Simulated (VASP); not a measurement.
AlGa2, 6 atoms in the cell. The typed cell holds 6 atoms: a = 4.530 Å, b = 4.524 Å, c = 7.231 Å, α = 74.57°, β = 73.55°, γ = 59.59°. 

```yaml
Program: VASP 6.6.1
Task: single point
Functional: PBE
Potentials_or_basis: VASP PAW PBE potentials, release 64 (Al, Ga_d)
Cutoff: 520 eV
k_mesh: 6 × 6 × 6
Occupations: gaussian, width 0.2 eV
Spin: no spin polarisation
Dipole_correction: no
Further_INCAR_settings: ALGO = Fast; EDIFF = 1e-06; NBANDS = 38
```

Potentials or basis: VASP PAW PBE potentials, release 64 (Al, Ga_d).

Command:

```bash
$ cat potpaw_PBE.64/Al/POTCAR potpaw_PBE.64/Ga_d/POTCAR > POTCAR
$ mpirun -np 1 vasp_std > vasp.out
```

Hardware: 1 thread of AMD EPYC 7R43 64-Core Processor (Zen 3) (shared host).

Q: How long does it take, and how much memory?

A: Wall time 14 min on 1 thread of AMD EPYC 7R43 64-Core Processor (Zen 3) (shared host), peak memory 0.49 GiB. Counts: scf iterations 14, k points 112.
